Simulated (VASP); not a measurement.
# FePt (P4/mmm) in VASP: notebook

FePt is run at these levels: PBEsol, LDA; tasks: elastic constants, vibrations by perturbation theory.

Everything below comes from runs of VASP 6.6.1. Logs are shortened: lines on timing, memory, paths and dates and some standing lists are left out, and cuts for length are marked.

### 1 The cell of the first run

The structure is tetragonal, space group P4/mmm (No. 123). The conventional cell has a = 2.724 Å, b = 2.724 Å, c = 3.720 Å, α = 90.00°, β = 90.00°, γ = 90.00°. Within 3.5 Å of Pt (site symmetry 4/mmm) lie 8 Fe at 2.68 Å and 4 Pt at 2.72 Å. Fe (site symmetry 4/mmm) has 8 Pt at 2.68 Å and 4 Fe at 2.72 Å within 3.5 Å.

### 2 Elastic constants, PBEsol, collinear spin, ferromagnetic start

Input file INCAR:

```
SYSTEM = FePt
PREC = Accurate
ENCUT = 600
EDIFF = 1E-8
ISMEAR = -1
SIGMA = 0.05
LREAL = .FALSE.
LASPH = .TRUE.
NELM = 150
ALGO = Fast
ISIF = 3
LWAVE = .FALSE.
LCHARG = .FALSE.
ISPIN = 2
MAGMOM = 0 3
LORBIT = 11
LMAXMIX = 4
GGA = PS
NBANDS = 20
IBRION = 6
NFREE = 2
POTIM = 0.015
NSW = 1
```

Input file KPOINTS:

```
Automatic mesh
0
G
  7 7 5
  0 0 0
```

Input file POSCAR:

```
FePt
1.0
    2.7235000000      0.0000000000      0.0000000000
    0.0000000000      2.7235000000      0.0000000000
    0.0000000000      0.0000000000      3.7200000000
Pt Fe
1 1
Direct
    0.5000000000      0.5000000000      0.5000000000
    0.0000000000      0.0000000000      0.0000000000
```

Potentials or basis: VASP PAW PBE potentials, release 64 (Pt, Fe).

The run is started by

```bash
cat potpaw_PBE.64/Pt/POTCAR potpaw_PBE.64/Fe/POTCAR > POTCAR
mpirun -np 1 vasp_std > vasp.out
```

OUTCAR:

```text
SYSTEM = FePt
   PREC = Accurate
   ENCUT = 600
   EDIFF = 1E-8
   ISMEAR = -1
   LREAL = .FALSE.
   LASPH = .TRUE.
   NELM = 150
   ISIF = 3
   ISPIN = 2
   LORBIT = 11
   GGA = PS
   IBRION = 6
   NFREE = 2
   POTIM = 0.015
   NSW = 1

 ion  position               nearest neighbor table
   1  0.500  0.500  0.500-   2 2.68   2 2.68   2 2.68   2 2.68   2 2.68   2 2.68   2 2.68   2 2.68

   2  0.000  0.000  0.000-   1 2.68   1 2.68   1 2.68   1 2.68   1 2.68   1 2.68   1 2.68   1 2.68

  LATTYP: Found a simple tetragonal cell.
 ALAT       =     2.7235000000
 C/A-ratio  =     1.3658894804

  Lattice vectors:

 A1 = (   2.7235000000,   0.0000000000,   0.0000000000)
 A2 = (   0.0000000000,   2.7235000000,   0.0000000000)
 A3 = (   0.0000000000,   0.0000000000,   3.7200000000)

Analysis of symmetry for initial positions (statically):
=====================================================================
 Subroutine PRICEL returns:
 Original cell was already a primitive cell.

 Routine SETGRP: Setting up the symmetry group for a
 simple tetragonal supercell.

 Subroutine GETGRP returns: Found 16 space group operations
 (whereof 16 operations were pure point group operations)
 out of a pool of 16 trial point group operations.

The static configuration has the point symmetry D_4h.

Analysis of symmetry for dynamics (positions and initial velocities):
=====================================================================
 Subroutine PRICEL returns:
 Original cell was already a primitive cell.

 Routine SETGRP: Setting up the symmetry group for a
 simple tetragonal supercell.

 Subroutine GETGRP returns: Found 16 space group operations
 (whereof 16 operations were pure point group operations)
 out of a pool of 16 trial point group operations.

The dynamic configuration has the point symmetry D_4h.

Analysis of structural, dynamic, and magnetic symmetry:
=====================================================================
 Subroutine PRICEL returns:
 Original cell was already a primitive cell.

 Routine SETGRP: Setting up the symmetry group for a
 simple tetragonal supercell.

 Subroutine GETGRP returns: Found 16 space group operations
 (whereof 16 operations were pure point group operations)
 out of a pool of 16 trial point group operations.

The overall configuration has the point symmetry D_4h.

 Subroutine INISYM returns: Found 16 space group operations
 (whereof 16 operations are pure point group operations),
 and found     1 'primitive' translations

----------------------------------------------------------------------------------------

                                     Primitive cell

  volume of cell :      27.5929

  direct lattice vectors                    reciprocal lattice vectors
     2.723500000  0.000000000  0.000000000     0.367174592  0.000000000  0.000000000
     0.000000000  2.723500000  0.000000000     0.000000000  0.367174592  0.000000000
     0.000000000  0.000000000  3.720000000     0.000000000  0.000000000  0.268817204

  length of vectors
     2.723500000  2.723500000  3.720000000     0.367174592  0.367174592  0.268817204

  position of ions in fractional coordinates (direct lattice)
     0.500000000  0.500000000  0.500000000
     0.000000000  0.000000000  0.000000000

  ion indices of the primitive-cell ions
   primitive index   ion index
                 1           1
                 2           2

----------------------------------------------------------------------------------------

 KPOINTS: Automatic mesh

Automatic generation of k-mesh.
 Grid dimensions read from file:
 generate k-points for:    7    7    5

 Generating k-lattice:

  Cartesian coordinates                     Fractional coordinates (reciprocal lattice)
     0.052453513  0.000000000  0.000000000     0.142857143  0.000000000  0.000000000
     0.000000000  0.052453513  0.000000000     0.000000000  0.142857143  0.000000000
     0.000000000  0.000000000  0.053763441     0.000000000  0.000000000  0.200000000

  Length of vectors
     0.052453513  0.052453513  0.053763441

  Shift w.r.t. Gamma in fractional coordinates (k-lattice)
     0.000000000  0.000000000  0.000000000

 Subroutine IBZKPT returns following result:
 ===========================================
[... 67 lines left out ...]
     AMIX     =   0.40;   BMIX     =  1.00
     AMIX_MAG =   1.60;   BMIX_MAG =  1.00
  volume/ion in A,a.u.               =      13.80        93.10
  Fermi-wavevector in a.u.,A,eV,Ry     =   1.419819  2.683070 27.427809  2.015887
  Thomas-Fermi vector in A             =   2.540800
   LORBIT       =     11    0 simple, 1 ext, 2 COOP (PROOUT), +10 PAW based schemes
   GGA     = PS    functional components
   LHFCALC =     F    Hartree Fock is set to
   AEXX    =    0.0000 exact exchange contribution
   IVDW    =     0    specifies the selected vdW correction
   LEPSILON=     F    determine dielectric tensor
   LRPA    =     F    only Hartree local field effects (RPA)
 finite differences with symmetry
 spin polarized calculation
 RMM-DIIS sequential band-by-band and
  energy-cutoff  :      600.00
  volume of cell :       27.59
 maximum number of plane-waves:       935
 NGX is ok and might be reduce to    24
   NGX = 11   NGY = 11   NGZ = 15

--------------------------------------- Ionic step        1  -------------------------------------------

 number of electron      18.0000002 magnetization       3.2623698

 Free energy of the ion-electron system (eV)
  ---------------------------------------------------
  ext. energy  EPLUGINS =         0.00000000
  ---------------------------------------------------
  free energy    TOTEN  =       -16.25917578 eV

  energy without entropy =      -16.24451558  energy(sigma->0) =      -16.25184568

------------------------ aborting loop because EDIFF is reached ----------------------------------------

  FORCE on cell =-STRESS in cart. coord.  units (eV):
  Direction    XX          YY          ZZ          XY          YZ          ZX
  --------------------------------------------------------------------------------------
  -------------------------------------------------------------------------------------
  Total       -1.0852603     -1.0852603     -0.8994065      0.0000000     -0.0000000     -0.0000000
  in kB      -63.0154126    -63.0154126    -52.2238499      0.0000000     -0.0000000     -0.0000000
  external PRESSURE =     -59.4182250 kB  Pullay stress =       0.0000000 kB
[... 89 lines left out ...]
  FREE ENERGIE OF THE ION-ELECTRON SYSTEM (eV)
  ---------------------------------------------------
  free  energy   TOTEN  =       -16.2691351999 eV

  energy  without entropy=      -16.2563245403  energy(sigma->0) =      -16.26272987

[... ionic steps 4 to 18 ...]

--------------------------------------- Ionic step       19  -------------------------------------------

 number of electron      18.0000003 magnetization       3.2623505

------------------------ aborting loop because EDIFF is reached ----------------------------------------
[... 67 lines left out ...]
--------------------------------------- Ionic step       21  -------------------------------------------

 number of electron      17.9999997 magnetization       3.2621358

 Free energy of the ion-electron system (eV)
  ---------------------------------------------------
  ext. energy  EPLUGINS =         0.00000000
  ---------------------------------------------------
  free energy    TOTEN  =       -16.25826090 eV

  energy without entropy =      -16.24357915  energy(sigma->0) =      -16.25092003

 E-fermi :   8.5181     XC(G=0): -13.2057

 val. band max:        8.4982140229   @ k =   0.1429   0.1429   0.0000
 cond. band min:       8.5216200245   @ k =   0.4286   0.4286   0.2000
 fundamental gap:      0.0234060016
 Fermi energy:         8.5181431076

 spin component 1

 k-point     1 :       0.0000    0.0000    0.0000
  band No.  band energies     occupation
      1      -1.1362      1.00000
      2       2.1693      1.00000
      3       2.3351      1.00000
      4       5.0961      1.00000
      5       5.0961      1.00000
      6       5.6496      1.00000
[... 541 lines left out ...]
     19      29.6831      0.00000
     20      30.3803      0.00000

 [... further k-points ...]

 spin component 2

 k-point     1 :       0.0000    0.0000    0.0000
  band No.  band energies     occupation
      1      -0.9615      1.00000
      2       2.6963      1.00000
      3       2.7292      1.00000
      4       6.1601      1.00000
      5       6.1601      1.00000
      6       7.7545      1.00000
[... 572 lines left out ...]
  FREE ENERGIE OF THE ION-ELECTRON SYSTEM (eV)
  ---------------------------------------------------
  free  energy   TOTEN  =       -16.2582609035 eV

  energy  without entropy=      -16.2435791500  energy(sigma->0) =      -16.25092003

 INTERNAL STRAIN TENSORS FROM STRAINED CELLS
 ============================================

 INTERNAL STRAIN TENSOR FOR ION    1 for displacements in x,y,z  (eV/Angst):
          X           Y           Z          XY          YZ          ZX
  --------------------------------------------------------------------------------
  x     0.00000     0.00000     0.00000     0.00000     0.00000    -0.00000
  y     0.00000     0.00000     0.00000     0.00000     0.00000     0.00000
  z     0.00000     0.00000     0.00000     0.00000     0.00000     0.00000

 INTERNAL STRAIN TENSORS FROM DISPLACED ATOMS
 ============================================

 INTERNAL STRAIN TENSOR FOR ION    1 for displacements in x,y,z  (eV/Angst):
          X           Y           Z          XY          YZ          ZX
  --------------------------------------------------------------------------------
  x     0.00000     0.00000     0.00000     0.00000     0.00000     0.00000
  y     0.00000     0.00000     0.00000     0.00000     0.00000     0.00000
  z     0.00000     0.00000     0.00000     0.00000     0.00000     0.00000

 INTERNAL STRAIN TENSOR FOR ION    2 for displacements in x,y,z  (eV/Angst):
          X           Y           Z          XY          YZ          ZX
  --------------------------------------------------------------------------------
  x     0.00000     0.00000     0.00000     0.00000     0.00000     0.00000
  y     0.00000     0.00000     0.00000     0.00000     0.00000     0.00000
  z     0.00000     0.00000     0.00000     0.00000     0.00000     0.00000

 Eigenvectors and eigenvalues of the dynamical matrix
 ----------------------------------------------------

   1 f  =    6.756222 THz    42.450594 2PiTHz  225.363302 cm-1    27.941476 meV
             X         Y         Z           dx          dy          dz
      1.361750  1.361750  1.860000     0.000000    0.000000   -0.471697
      0.000000  0.000000  0.000000    -0.000000   -0.000000    0.881760
[... 21 lines left out ...]
   6 f/i=    0.001220 THz     0.007665 2PiTHz    0.040691 cm-1     0.005045 meV
             X         Y         Z           dx          dy          dz
      1.361750  1.361750  1.860000    -0.880305   -0.047802    0.000000
      0.000000  0.000000  0.000000    -0.471299   -0.025592    0.000000

--------------------------------------------------------------------------------------------------------

 ELASTIC MODULI CONTR FROM IONIC RELAXATION (kBar)
 Direction    XX          YY          ZZ          XY          YZ          ZX
 --------------------------------------------------------------------------------
 XX           0.0000      0.0000      0.0000      0.0000      0.0000      0.0000
 YY           0.0000      0.0000      0.0000      0.0000      0.0000      0.0000
 ZZ           0.0000      0.0000      0.0000      0.0000      0.0000      0.0000
 XY           0.0000      0.0000      0.0000      0.0000      0.0000      0.0000
 YZ           0.0000      0.0000      0.0000      0.0000      0.0000      0.0000
 ZX           0.0000      0.0000      0.0000      0.0000      0.0000      0.0000
 --------------------------------------------------------------------------------

 TOTAL ELASTIC MODULI (kBar)
 Direction    XX          YY          ZZ          XY          YZ          ZX
 --------------------------------------------------------------------------------
 XX        3201.8852    559.3374   1896.0472      0.0000     -0.0000      0.0000
 YY         559.3374   3201.8852   1896.0472      0.0000      0.0000      0.0000
 ZZ        1896.0472   1896.0472   3033.4647      0.0000      0.0000      0.0000
 XY           0.0000      0.0000      0.0000    691.3777      0.0000      0.0000
 YZ          -0.0000      0.0000      0.0000      0.0000   1254.9345      0.0000
 ZX           0.0000      0.0000      0.0000      0.0000      0.0000   1254.9337
 --------------------------------------------------------------------------------

 total charge

# of ion       s       p       d       tot
------------------------------------------
    1        0.707   0.664   8.044   9.415
    2        0.414   0.454   6.127   6.995
--------------------------------------------------
tot          1.121   1.118  14.171  16.410

 magnetization (x)

# of ion       s       p       d       tot
------------------------------------------
    1       -0.026  -0.064   0.405   0.315
    2        0.005  -0.007   2.919   2.917
--------------------------------------------------
tot         -0.021  -0.071   3.324   3.232
```

It took 7.8 min on 1 thread of Intel Xeon 6975P-C (Granite Rapids), shared host; peak memory 0.27 GiB.

What came out:

| Property | Result |
| --- | --- |
| Net moment | 3.26 μB per cell |
| Site moments | Pt +0.32; Fe +2.92 μB |
| Valence electrons inside the program's atomic spheres | Pt 9.41; Fe 7.00 |
| Voigt bulk modulus | 196 GPa |
| Highest phonon frequency at Γ | 225 cm⁻¹ |

Phonon frequencies in cm⁻¹ (negative: imaginary):
| q point | frequencies |
| --- | --- |
| (0.000, 0.000, 0.000) | 0 0 0 158 158 225 |

Elastic tensor in Voigt notation (GPa, in the Cartesian axes of the cell as first typed):
```
314  50 184   0   0   0
 50 314 184   0   0   0
184 184 298   0   0   0
  0   0   0 125   0   0
  0   0   0   0 125   0
  0   0   0   0   0  69
```

Clamped-ion elastic tensor (GPa):
```
314  50 184   0   0   0
 50 314 184   0   0   0
184 184 298   0   0   0
  0   0   0 125   0   0
  0   0   0   0 125   0
  0   0   0   0   0  69
```

Pressure term: the pressures along x, y and z are −6.3, −6.3 and −5.2 GPa, from the first "in kB" line of OUTCAR. With IBRION = 6, VASP's tables follow a convention in which the nine constants of the upper-left block (C11, C12, …, C33) lack the cell's pressure, while stability, moduli and sound speeds follow from the slopes of stress against strain, which include it. So each of those nine had the mean of the pressures along its two axes added, and the others, such as C44, are unchanged. For a stress that isn't hydrostatic this is approximate, and the constants may still be off by about 1.1 GPa. That makes C11 314 GPa in place of 320, and the Voigt bulk modulus 196 GPa in place of 202. The table in the OUTCAR excerpt is as VASP printed it.

Caveat: the cell is under stress, which shifts elastic constants; the PAW data sets were made with another functional, which shifts forces and pressure a little; spin-orbit coupling is left out, which moves the levels of the heavy elements.

(Continued in part 2 of 2.)
